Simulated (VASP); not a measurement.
Wanted: the native input for a VASP 6.6.1 run.

```yaml
Task: single point
Functional: LDA
Potentials_or_basis: VASP PAW LDA potentials, release 64 (Mo_sv, S, Se)
Cutoff: 400 eV
k_mesh: 12 × 12 × 1
Occupations: gaussian, width 0.02 eV
Spin: no spin polarisation
Dipole_correction: yes
Further_INCAR_settings: ALGO = Normal; EDIFF = 1e-06; NBANDS = 20; NELMDL = -8
```

The structure of MoSeS lies in POSCAR:

```
MoSeS
1.0
    3.1814038323     -0.0000000003      0.0000000000
   -1.5907019159      2.7551765386      0.0000000000
    0.0000000000      0.0000000000     30.2636487452
Mo S Se
1 1 1
Direct
    0.0000000000      0.0000000000      0.4400716081
    0.3333333333      0.6666666667      0.4902558153
    0.3333333333      0.6666666667      0.3842308359
```

These files were run (other wordings do the same):

INCAR

```
SYSTEM = MoSeS
ALGO     = Normal         ! electronic algorithm
DIPOL    = 0.5 0.5 0.438
EDIFF    = 1E-6           ! SCF threshold, eV
ENCUT    = 400            ! plane-wave cutoff, eV
GGA_COMPAT= .False.      
IDIPOL   = 3            
ISIF     = 2              ! what is computed and relaxed
ISMEAR   = 0              ! smearing method
LASPH    = .True.         ! aspherical terms in the spheres
LCHARG   = .False.        ! write CHGCAR
LDIPOL   = .True.       
LREAL    = .False.        ! projectors in reciprocal space
LWAVE    = .False.        ! write WAVECAR
NBANDS   = 20             ! bands
NELM     = 120            ! most SCF steps
NELMDL   = -8           
PREC     = Accurate       ! precision mode
SIGMA    = 0.02           ! smearing width, eV
```

KPOINTS

```
k-points
0
Gamma
  12 12 1
  0 0 0
```

Potentials or basis: VASP PAW LDA potentials, release 64 (Mo_sv, S, Se).

Run with:

```bash
$ cat potpaw_LDA.64/Mo_sv/POTCAR potpaw_LDA.64/S/POTCAR potpaw_LDA.64/Se/POTCAR > POTCAR
$ mpirun -np 1 vasp_std > vasp.out
```

It gave:

| Item | Value |
| --- | --- |
| Largest force | 0.082 eV/Å |
| Band gap on the k mesh | 1.76 eV |

It took 2.4 min on 1 thread of Intel Xeon 8481C (shared host), peak memory 0.29 GiB.
